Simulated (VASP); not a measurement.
Write the native input for VASP 6.6.1 that does the following.

| Quantity | Value |
| --- | --- |
| Task | relaxation of cell and atoms |
| Functional | PBEsol |
| Potentials or basis | VASP PAW PBE potentials, release 64 (Cr_pv) |
| Cutoff | 600 eV |
| k mesh | 28 × 28 × 28 |
| Occupations | gaussian, width 0.1 eV |
| Spin | no spin polarisation |
| Dipole correction | no |
| Further INCAR settings | ALGO = Normal; EDIFF = 1e-06; IBRION = 2; EDIFFG = -0.01; NSW = 100; ISIF = 3 |

The structure of Cr lies in POSCAR:

```
Cr
1.0
   -1.4059415580      1.4059415580      1.4059415580
    1.4059415580     -1.4059415580      1.4059415580
    1.4059415580      1.4059415580     -1.4059415580
Cr
1
Direct
    0.0000000000      0.0000000000      0.0000000000
```

These files were run (other wordings do the same):

INCAR

```
SYSTEM = Cr
PREC = Accurate
ENCUT = 600
EDIFF = 1E-6
ISMEAR = 0
SIGMA = 0.1
LREAL = .FALSE.
LASPH = .TRUE.
NELM = 80
ALGO = Normal
ISIF = 3
LWAVE = .FALSE.
LCHARG = .FALSE.
GGA = PS
IBRION = 2
NSW = 100
EDIFFG = -0.01
```

KPOINTS

```
regular mesh
0
G
  28 28 28
  0 0 0
```

Potentials or basis: VASP PAW PBE potentials, release 64 (Cr_pv).

Command:

```bash
$ cat potpaw_PBE.64/Cr_pv/POTCAR > POTCAR
$ mpirun -np 1 vasp_std > vasp.out
```

It gave:

The pressure after relaxing is 0.1 GPa and the band gap on the k mesh is zero (bands 6 and 7 overlap by 3.56 eV).

Caveat: the PAW data sets were made with another functional, which shifts forces and pressure a little; the run has no spin polarisation.

Run time: 24 s on 1 thread of Intel(R) Xeon(R) 6975P-C (Granite Rapids), with other jobs on the host, peak memory 0.2 GiB.
